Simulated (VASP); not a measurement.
Input of a VASP 6.6.1 run:

The input INCAR:

```
SYSTEM = Hf4Br
ALGO     = Normal         ! electronic algorithm
EDIFF    = 1E-6           ! SCF threshold, eV
EDIFFG   = -0.04          ! ionic threshold
ENCUT    = 600            ! plane-wave cutoff, eV
GGA      = PE             ! functional
IBRION   = 2              ! ionic algorithm
ISIF     = 3              ! what is computed and relaxed
ISMEAR   = 0              ! smearing method
LASPH    = .TRUE.         ! aspherical terms in the spheres
LCHARG   = .FALSE.        ! write CHGCAR
LREAL    = .FALSE.        ! projectors in reciprocal space
LWAVE    = .FALSE.        ! write WAVECAR
NELM     = 80             ! most SCF steps
NSW      = 90             ! ionic steps
PREC     = Accurate       ! precision mode
SIGMA    = 0.1            ! smearing width, eV
```

File KPOINTS:

```
k-points
0
G
  3 3 3
  0 0 0
```

POSCAR

```
Hf4Br
1.0
    3.4266064200      1.9783521400      3.0735527000
   -3.4266064200      1.9783521400      3.0735527000
    0.0000000000     -3.9567042800      3.0735527000
Hf Br
4 1
Direct
    0.5000000000      0.5000000000      0.5000000000
    0.5000000000      0.5000000000      0.0000000000
    0.0000000000      0.5000000000      0.5000000000
    0.5000000000      0.0000000000      0.5000000000
    0.0000000000      0.0000000000      0.0000000000
```

Potentials or basis: VASP PAW PBE potentials, release 64 (Hf_pv, Br).

The run is started by

```console
$ cat potpaw_PBE.64/Hf_pv/POTCAR potpaw_PBE.64/Br/POTCAR > POTCAR
$ mpirun -np 1 vasp_std > vasp.out
```

Problem. Estimate the relaxed volume.

Solution. 29.42 Å³/atom.

Problem. What does it give for the band gap on the k mesh?

Solution. Zero (an odd number of electrons rules out a gap without spin polarisation).

Problem. Estimate the space group after relaxing (to 0.1 Å).

Solution. R-3m (No. 166).

Problem. What does it give for the relaxed cell?

Solution. a = 5.881 Å, b = 5.881 Å, c = 5.881 Å, α = 61.00°, β = 61.00°, γ = 61.00°.

Final structure:
```xyz
5
Lattice="2.9849 1.7233 4.7656 -2.9849 1.7233 4.7656 0.0000 -3.4466 4.7656" Properties=species:S:1:pos:R:3 pbc="T T T"
Hf    0.0000    0.0000    7.1484
Hf    0.0000    1.7233    4.7656
Hf   -1.4924   -0.8617    4.7656
Hf    1.4924   -0.8617    4.7656
Br    0.0000    0.0000    0.0000
```

Caveat: the k points lie up to 0.43 Å⁻¹ apart in the final cell, too coarse for converged energies and pressures of a metal; the volume moved by over 15 % at a fixed basis, so the end points are rough; spin-orbit coupling is left out, which moves the levels of the heavy elements.

The PBE cell relaxation behind this (5 atoms in its input) took 15 min (wall time) on one MPI rank of Intel Xeon 8259CL. The host was shared with other jobs.
